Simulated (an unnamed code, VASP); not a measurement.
# Two plane-wave programs on Hg

```
CELL_PARAMETERS angstrom
1.53481 0.88612 2.37266
-1.53481 0.88612 2.37266
0.00000 -1.77224 2.37266
ATOMIC_POSITIONS crystal
Hg 0.00000 0.00000 0.00000
```

Alike in both runs: task single point; functional PBE; k mesh 18 × 18 × 18; occupations gaussian, width 0.1 eV; no spin polarisation.

|  | VASP | unnamed code |
| --- | --- | --- |
| version | VASP 6.6.1 | unnamed code |
| potentials or method | VASP PAW PBE potentials, release 64 (Hg) | scalar-relativistic, plane waves, PAW |
| plane-wave cutoff (eV) | 520 | 420 |
| valence electrons in the cell | 12 | 20 |

VASP gave:

* gap on the k mesh at the Fermi level (eV): none
* pressure (GPa): 22.3
* traceless stress, the component that is largest in VASP (GPa): 0.62

Question: Estimate the unnamed code's values.

Answer: gap on the k mesh at the Fermi level (eV): none; pressure (GPa): 21.3; traceless stress, the component that is largest in VASP (GPa): 0.50.

A gap of «none» marks a metal or a gap that the smearing closes. VASP's potentials hold 12 valence electrons a cell and the unnamed code's 20, so a difference there can come from the potentials and not from the codes.

Spin-orbit coupling is off throughout.

Cost of the runs:

|  | VASP | unnamed code |
| --- | --- | --- |
| wall time | not given | 4.8 s |
| run on | 1 core | 1 thread |
| processor | Intel Xeon Platinum 8259CL (Skylake/Cascade Lake) | not recorded |
| launch command | `mpirun -np 1 vasp_std > vasp.out` | `dft run input.yaml --threads 1 --pin off --max-ram 1331MiB --backend cpu --events-out ev --progress --plain --runs-dir out` |

Each run was timed once on a shared host, so it is rough. A time includes anything else that the run computed. The unnamed code was a development build.
